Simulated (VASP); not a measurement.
# ZnO (Fm-3m) in VASP: single point with PBEsol

Aim: the single point of ZnO with PBEsol.

Program: VASP 6.6.1. These are calculated values, not measurements. Logs are shortened: lines on timing, memory, paths and dates and some standing lists are left out, and cuts for length are marked.

## 1. The cell of the first run

The structure is cubic, space group Fm-3m (No. 225). The conventional cell has a = 4.239 Å, b = 4.239 Å, c = 4.239 Å, α = 90.00°, β = 90.00°, γ = 90.00°. Zn (site symmetry m-3m) has 6 O at 2.12 Å within 2.8 Å. Within 2.8 Å of O (site symmetry m-3m) lie 6 Zn at 2.12 Å.

## 2. Single point, PBEsol (strained)

INCAR reads:

```
SYSTEM = ZnO
  PREC = Accurate
  ENCUT = 1340
  EDIFF = 1E-6
  ISMEAR = 0
  SIGMA = 0.05
  LREAL = .FALSE.
  LASPH = .TRUE.
  NELM = 120
  ALGO = Normal
  ISIF = 2
  LWAVE = .FALSE.
  LCHARG = .FALSE.
  GGA = PS
  NBANDS = 16
  GGA_COMPAT = .FALSE.
```

KPOINTS reads:

```
regular mesh
0
G
  14 14 14
  0 0 0
```

POSCAR reads:

```
ZnO
1.0
    0.0000000000      2.1197183894      2.1197183894
    2.1197183894      0.0000000000      2.1197183894
    2.1197183894      2.1197183894      0.0000000000
Zn O
1 1
Direct
    0.0000000000      0.0000000000      0.0000000000
    0.5000000000      0.5000000000      0.5000000000
```

Potentials or basis: VASP PAW PBE potentials, release 64 (Zn, O_h).

Launch:

```
cat potpaw_PBE.64/Zn/POTCAR potpaw_PBE.64/O_h/POTCAR > POTCAR
mpirun -np 1 vasp_std > vasp.out
```

OUTCAR:

```text
SYSTEM = ZnO
   PREC = Accurate
   ENCUT = 1340
   EDIFF = 1E-6
   ISMEAR = 0
   LREAL = .FALSE.
   LASPH = .TRUE.
   NELM = 120
   ISIF = 2
   GGA = PS

 ion  position               nearest neighbor table
   1  0.000  0.000  0.000-   2 2.12   2 2.12   2 2.12   2 2.12   2 2.12   2 2.12
   2  0.500  0.500  0.500-   1 2.12   1 2.12   1 2.12   1 2.12   1 2.12   1 2.12

  LATTYP: Found a face centered cubic cell.
 ALAT       =     4.2394367788

  Lattice vectors:

 A1 = (   0.0000000000,   2.1197183894,   2.1197183894)
 A2 = (   2.1197183894,   0.0000000000,   2.1197183894)
 A3 = (   2.1197183894,   2.1197183894,   0.0000000000)

Analysis of symmetry for initial positions (statically):
=====================================================================
 Subroutine PRICEL returns:
 Original cell was already a primitive cell.

 Routine SETGRP: Setting up the symmetry group for a
 face centered cubic supercell.

 Subroutine GETGRP returns: Found 48 space group operations
 (whereof 48 operations were pure point group operations)
 out of a pool of 48 trial point group operations.

The static configuration has the point symmetry O_h .

Analysis of symmetry for dynamics (positions and initial velocities):
=====================================================================
 Subroutine PRICEL returns:
 Original cell was already a primitive cell.

 Routine SETGRP: Setting up the symmetry group for a
 face centered cubic supercell.

 Subroutine GETGRP returns: Found 48 space group operations
 (whereof 48 operations were pure point group operations)
 out of a pool of 48 trial point group operations.

The dynamic configuration has the point symmetry O_h .

 Subroutine INISYM returns: Found 48 space group operations
 (whereof 48 operations are pure point group operations),
 and found     1 'primitive' translations

----------------------------------------------------------------------------------------

                                     Primitive cell

  volume of cell :      19.0487

  direct lattice vectors                    reciprocal lattice vectors
     0.000000000  2.119718389  2.119718389    -0.235880390  0.235880390  0.235880390
     2.119718389  0.000000000  2.119718389     0.235880390 -0.235880390  0.235880390
     2.119718389  2.119718389  0.000000000     0.235880390  0.235880390 -0.235880390

  length of vectors
     2.997734495  2.997734495  2.997734495     0.408556820  0.408556820  0.408556820

  position of ions in fractional coordinates (direct lattice)
     0.000000000  0.000000000  0.000000000
     0.500000000  0.500000000  0.500000000

  ion indices of the primitive-cell ions
   primitive index   ion index
                 1           1
                 2           2

----------------------------------------------------------------------------------------

 KPOINTS: regular mesh

Automatic generation of k-mesh.
 Grid dimensions read from file:
 generate k-points for:   14   14   14

 Generating k-lattice:

  Cartesian coordinates                     Fractional coordinates (reciprocal lattice)
    -0.016848599  0.016848599  0.016848599     0.071428571  0.000000000  0.000000000
     0.016848599 -0.016848599  0.016848599     0.000000000  0.071428571  0.000000000
     0.016848599  0.016848599 -0.016848599     0.000000000  0.000000000  0.071428571

  Length of vectors
     0.029182630  0.029182630  0.029182630

  Shift w.r.t. Gamma in fractional coordinates (k-lattice)
     0.000000000  0.000000000  0.000000000

 Subroutine IBZKPT returns following result:
 ===========================================

 Found    104 irreducible k-points:

 Following reciprocal coordinates:
            Coordinates               Weight
  0.000000  0.000000  0.000000      1.000000
  0.071429  0.000000  0.000000      8.000000
  0.142857  0.000000  0.000000      8.000000
  0.214286  0.000000  0.000000      8.000000
  0.285714  0.000000  0.000000      8.000000
  0.357143  0.000000  0.000000      8.000000
[... 16 lines left out ...]
  0.214286  0.142857  0.000000     24.000000
  0.285714  0.142857  0.000000     24.000000
 [... further k-points ...]
   k-points           NKPTS =    104   k-points in BZ     NKDIM =    104   number of bands    NBANDS=     16
   number of dos      NEDOS =    301   number of ions     NIONS =      2
   total plane-waves  NPLWV =  46656
   dimension x,y,z NGX =    36 NGY =   36 NGZ =   36
   dimension x,y,z NGXF=    72 NGYF=   72 NGZF=   72
   ions per type =               1   1
   NGX,Y,Z   is equivalent  to a cutoff of  19.96, 19.96, 19.96 a.u.
   NGXF,Y,Z  is equivalent  to a cutoff of  39.93, 39.93, 39.93 a.u.
 SYSTEM =  ZnO
   PREC   = accura    normal or accurate (medium, high low for compatibility)
   ISTART =      0    job   : 0-new  1-cont  2-samecut
   ICHARG =      2    charge: 1-file 2-atom 10-const
   ISPIN  =      1    spin polarized calculation?
   LNONCOLLINEAR =      F non collinear calculations
   LSORBIT =      F    spin-orbit coupling
   LASPH  =      T    aspherical Exc in radial PAW
   ENCUT  = 1340.0 eV  98.49 Ry    9.92 a.u.   8.95  8.95  8.95*2*pi/ulx,y,z
   NELM   =    120;   NELMIN=  2; NELMDL= -5     # of ELM steps
   EDIFF  = 0.1E-05   stopping-criterion for ELM
   LREAL  =      F    real-space projection
   EDIFFG = 0.1E-04   stopping-criterion for IOM
   NSW    =      0    number of steps for IOM
   IBRION =     -1    ionic relax: 0-MD 1-quasi-New 2-CG
   NFREE  =      0    steps in history (QN), initial steepest desc. (CG)
   ISIF   =      2    stress and relaxation
   ISYM   =      2    0-nonsym 1-usesym 2-fastsym
   POTIM  = 0.5000    time-step for ionic-motion
   TEBEG  =    0.0;   TEEND  =   0.0 temperature during run
   PSTRESS=    0.0 pullay stress
   NELECT =      18.0000    total number of electrons
   NUPDOWN=      -1.0000    fix difference up-down
   EMIN   =  10.00;   EMAX   =-10.00  energy-range for DOS
   EFERMI =   0.00;   METHOD = LEGACY
   ISMEAR =     0;   SIGMA  =   0.05  broadening in eV -4-tet -1-fermi 0-gaus
   EFERMI_NEDOS =   21; number of points for ismear=-14 and -15
   IALGO  =     38    algorithm
   IMIX   =      4    mixing-type and parameters
     AMIX     =   0.40;   BMIX     =  1.00
     AMIX_MAG =   1.60;   BMIX_MAG =  1.00
  volume/ion in A,a.u.               =       9.52        64.27
  Fermi-wavevector in a.u.,A,eV,Ry     =   1.606488  3.035822 35.113968  2.580804
  Thomas-Fermi vector in A             =   2.702668
   LORBIT       =      0    0 simple, 1 ext, 2 COOP (PROOUT), +10 PAW based schemes
   GGA     = PS    functional components
   LHFCALC =     F    Hartree Fock is set to
   AEXX    =    0.0000 exact exchange contribution
   IVDW    =     0    specifies the selected vdW correction
   LEPSILON=     F    determine dielectric tensor
   LRPA    =     F    only Hartree local field effects (RPA)
 non-spin polarized calculation
 Gauss-broadening in eV      SIGMA  =   0.05
  energy-cutoff  :     1340.00
  volume of cell :       19.05
 maximum number of plane-waves:      2154
   NGX = 17   NGY = 17   NGZ = 17

 number of electron      18.0000000 magnetization

 Free energy of the ion-electron system (eV)
  ---------------------------------------------------
  ext. energy  EPLUGINS =         0.00000000
  ---------------------------------------------------
  free energy    TOTEN  =        -9.48493854 eV

  energy without entropy =       -9.48493854  energy(sigma->0) =       -9.48493854

 E-fermi :   3.5779     XC(G=0): -12.7121

 val. band max:        3.2975305616   @ k =   0.5000   0.0000   0.0000
 cond. band min:       4.2253714708   @ k =   0.0000   0.0000   0.0000
 fundamental gap:      0.9278409092
 Fermi energy:         3.5778536920

 k-point     1 :       0.0000    0.0000    0.0000
  band No.  band energies     occupation
      1     -15.5375      2.00000
      2      -1.6187      2.00000
      3      -1.6187      2.00000
      4      -1.6187      2.00000
      5      -1.3865      2.00000
      6      -1.3865      2.00000
[... 8 lines left out ...]
     15      22.9670      0.00000
     16      22.9670      0.00000

 k-point     2 :       0.0714    0.0000    0.0000
  band No.  band energies     occupation
      1     -15.4764      2.00000
      2      -1.6628      2.00000
      3      -1.6186      2.00000
      4      -1.6186      2.00000
      5      -1.4519      2.00000
      6      -1.4519      2.00000
[... 8 lines left out ...]
     15      22.9226      0.00000
     16      22.9226      0.00000

 k-point     3 :       0.1429    0.0000    0.0000
  band No.  band energies     occupation
      1     -15.3001      2.00000
      2      -1.8471      2.00000
      3      -1.7434      2.00000
      4      -1.7434      2.00000
      5      -1.4873      2.00000
      6      -1.4873      2.00000
[... 8 lines left out ...]
     15      23.2055      0.00000
     16      23.2055      0.00000

 k-point     4 :       0.2143    0.0000    0.0000
  band No.  band energies     occupation
      1     -15.0300      2.00000
      2      -2.3055      2.00000
      3      -2.0026      2.00000
      4      -2.0026      2.00000
      5      -1.4172      2.00000
      6      -1.4172      2.00000
[... 8 lines left out ...]
     15      23.9117      0.00000
     16      23.9117      0.00000
[... 324 lines left out ...]
 k-point    22 :       0.1429    0.1429    0.0000
  band No.  band energies     occupation
      1     -15.2287      2.00000
      2      -2.1316      2.00000
      3      -1.7079      2.00000
      4      -1.6210      2.00000
      5      -1.6210      2.00000
      6      -1.3454      2.00000
[... 8 lines left out ...]
     15      26.3544      0.00000
     16      26.4674      0.00000

 k-point    23 :       0.2143    0.1429    0.0000
  band No.  band energies     occupation
      1     -15.0374      2.00000
      2      -2.4666      2.00000
      3      -1.8190      2.00000
      4      -1.6788      2.00000
      5      -1.5755      2.00000
      6      -1.3227      2.00000
[... 8 lines left out ...]
     15      26.3442      0.00000
     16      27.0768      0.00000

 k-point    24 :       0.2857    0.1429    0.0000
  band No.  band energies     occupation
      1     -14.7723      2.00000
      2      -2.8479      2.00000
      3      -2.0485      2.00000
      4      -1.8693      2.00000
      5      -1.4995      2.00000
      6      -1.2614      2.00000
[... 8 lines left out ...]
     15      26.3153      0.00000
     16      27.4232      0.00000

 [... further k-points ...]
[... 5 lines left out ...]
  --------------------------------------------------------------------------------------
  -------------------------------------------------------------------------------------
  Total        0.5548993      0.5548993      0.5548993     -0.0000000     -0.0000000     -0.0000000
  in kB       46.6724158     46.6724158     46.6724158     -0.0000000     -0.0000000     -0.0000000
  external PRESSURE =      46.6724158 kB  Pullay stress =       0.0000000 kB

 VOLUME and BASIS-vectors are now :
 -----------------------------------------------------------------------------
  energy-cutoff  :     1340.00
  volume of cell :       19.05
      direct lattice vectors                 reciprocal lattice vectors
     0.000000000  2.119718389  2.119718389    -0.235880390  0.235880390  0.235880390
     2.119718389  0.000000000  2.119718389     0.235880390 -0.235880390  0.235880390
     2.119718389  2.119718389  0.000000000     0.235880390  0.235880390 -0.235880390

 POSITION                                       TOTAL-FORCE (eV/Angst)
 -----------------------------------------------------------------------------------
      0.00000      0.00000      0.00000        -0.000000      0.000000     -0.000000
      2.11972      2.11972      2.11972         0.000000     -0.000000      0.000000
 -----------------------------------------------------------------------------------
    total drift:                                0.000000      0.000000      0.000000

  FREE ENERGIE OF THE ION-ELECTRON SYSTEM (eV)
  ---------------------------------------------------
  free  energy   TOTEN  =        -9.4849385357 eV

  energy  without entropy=       -9.4849385357  energy(sigma->0) =       -9.48493854
```

It took 1.7 min on 1 thread of Intel Xeon Platinum 8375C at 2.90GHz (Ice Lake), shared host; peak memory 0.3 GiB.

What came out:

```yaml
Free_energy: -9.4849 eV
Pressure: 4.7 GPa
Band_gap_on_the_k_mesh: 0.93 eV (least direct gap 2.43 eV)
```

Caveat: the cell differs from its parent crystal (strained); the cell stands under pressure; the PAW data sets were made with another functional, which shifts forces and pressure a little. A k mesh can miss the band edges.
